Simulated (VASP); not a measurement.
A run of VASP 6.6.1 is set up as follows.

The input INCAR:

```
SYSTEM = Sc
PREC     = Accurate       ! precision mode
ENCUT    = 520            ! plane-wave cutoff, eV
EDIFF    = 1E-6           ! SCF threshold, eV
ISMEAR   = -1             ! smearing method
SIGMA    = 0.1            ! smearing width, eV
LREAL    = .False.        ! projectors in reciprocal space
LASPH    = .True.         ! aspherical terms in the spheres
NELM     = 80             ! most SCF steps
ALGO     = Normal         ! electronic algorithm
ISIF     = 2              ! what is computed and relaxed
LWAVE    = .False.        ! write WAVECAR
LCHARG   = .True.         ! write CHGCAR
GGA      = CA             ! functional
LELF     = .True.         ! ELF
LVHAR    = .True.       
NBANDS   = 18             ! bands
```

File KPOINTS:

```
Automatic mesh
0
Gamma
  9 9 5
  0 0 0
```

Contents of POSCAR:

```
Sc
1.0
    3.4668047314      0.0000000000      0.0000000000
   -1.7334023657      3.0023409674      0.0000000000
    0.0000000000      0.0000000000      5.5247813207
Sc
2
Direct
    0.6666666667      0.3333333333      0.7500000000
    0.3333333333      0.6666666667      0.2500000000
```

Potentials or basis: VASP PAW LDA potentials, release 64 (Sc_sv).

The run is started by

```bash
$ cat potpaw_LDA.64/Sc_sv/POTCAR > POTCAR
$ mpirun -np 1 vasp_std > vasp.out
```

Task: Predict the pressure.

Result: -9.7 GPa.

Task: Predict the band gap on the k mesh.

Result: Zero (bands 11 and 12 overlap by 0.93 eV).

Stress tensor (GPa, compression positive):
```
 -9.36   0.00   0.00
  0.00  -9.36   0.00
  0.00   0.00 -10.33
```

Caveat: the cell stands under tension.

Timing: the LDA single point behind this (2 atoms in its input) needed 21 s on one MPI rank of Intel Xeon Platinum 8559C (Emerald Rapids). The host was shared with other jobs, which can slow a run.
